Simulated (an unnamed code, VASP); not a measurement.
NaOs: VASP beside the unnamed code

File INCAR:

```
SYSTEM = NaOs
PREC     = Accurate       ! precision mode
ENCUT    = 600            ! plane-wave cutoff, eV
EDIFF    = 1E-6           ! SCF threshold, eV
ISMEAR   = 0              ! smearing method
SIGMA    = 0.1            ! smearing width, eV
LREAL    = .FALSE.        ! projectors in reciprocal space
LASPH    = .TRUE.         ! aspherical terms in the spheres
NELM     = 100            ! most SCF steps
ALGO     = Normal         ! electronic algorithm
ISIF     = 3              ! what is computed and relaxed
LWAVE    = .FALSE.        ! write WAVECAR
LCHARG   = .FALSE.        ! write CHGCAR
GGA      = PE             ! functional
IBRION   = 2              ! ionic algorithm
NSW      = 90             ! ionic steps
EDIFFG   = -0.04          ! ionic threshold
```

Contents of KPOINTS:

```
regular mesh
0
G
  6 6 6
  0 0 0
```

The input POSCAR:

```
NaOs
1.0
    1.7062092200      0.9850803500      5.1362058700
   -1.7062092200      0.9850803500      5.1362058700
    0.0000000000     -1.9701607100      5.1362058700
Na Os
1 1
Direct
    0.5000000000      0.5000000000      0.5000000000
    0.0000000000      0.0000000000      0.0000000000
```

Input for the unnamed code:

```yaml
crystal:
  lattice:
    - [1.70620922, 0.98508035, 5.13620587]
    - [-1.70620922, 0.98508035, 5.13620587]
    - [0.0, -1.97016071, 5.13620587]
  atoms:
    - { symbol: Na, position: [0.5, 0.5, 0.5] }
    - { symbol: Os, position: [0.0, 0.0, 0.0] }
basis:
  ecutwfc: 420
kpoints:
  mp_grid: { grid: [6, 6, 6] }
hamiltonian:
  xc: pbe
scf:
  occupations: { method: gaussian, width: 0.1 }
  lower_state_search: "off"
output:
  forces: true
  stress: true
  eigenvalues: true
relax:
  adjacent_minimum: "off"
  f_tol: 0.04
  max_steps: 70
  cell: { stress_tol: 0.4 }
```

Alike in both runs: task relaxation of cell and atoms; functional PBE; k mesh 6 × 6 × 6; occupations gaussian, width 0.1 eV; no spin polarisation.

|  | VASP | unnamed code |
| --- | --- | --- |
| version | VASP 6.6.1 | unnamed code |
| potentials or method | VASP PAW PBE potentials, release 64 (Na_pv, Os), cutoff 600 eV | scalar-relativistic, plane waves, PAW |
| valence electrons in the cell | 15 | 25 |

VASP gave:

```
gap on the k mesh at the Fermi level, each at its own relaxed structure (eV) : none
relaxed volume (Å³/atom)                                                     : 16.44
relaxed length of the cell vector where the two differ most in proportion (Å)              : 5.470
```

Question: Estimate the unnamed code's values.

Answer: gap on the k mesh at the Fermi level, each at its own relaxed structure (eV): none; relaxed volume (Å³/atom): 16.48; relaxed length of the cell vector where the two differ most in proportion (Å): 5.477.

A gap of «none» marks a metal or a gap that the smearing closes. VASP's potentials hold 15 valence electrons a cell and the unnamed code's 25, so a difference there can come from the potentials and not from the codes.

The k mesh is coarse, so the values compare programs but aren't converged. Spin-orbit coupling is off throughout. Noted on VASP's run: the volume moved by over 15 %.

Cost of the runs:

- unnamed code: 22 s of wall time on 1 thread of an Arm Neoverse N1, started by `dft run input.yaml --threads 1 --pin off --max-ram 2048MiB --backend cpu --events-out ev --progress --plain --runs-dir out`.

Each run was timed once on a host shared with other jobs, which can slow it. The unnamed code's time covers its whole relaxation, of 9 steps. The unnamed code was a development build. These times show the scale of the cost.
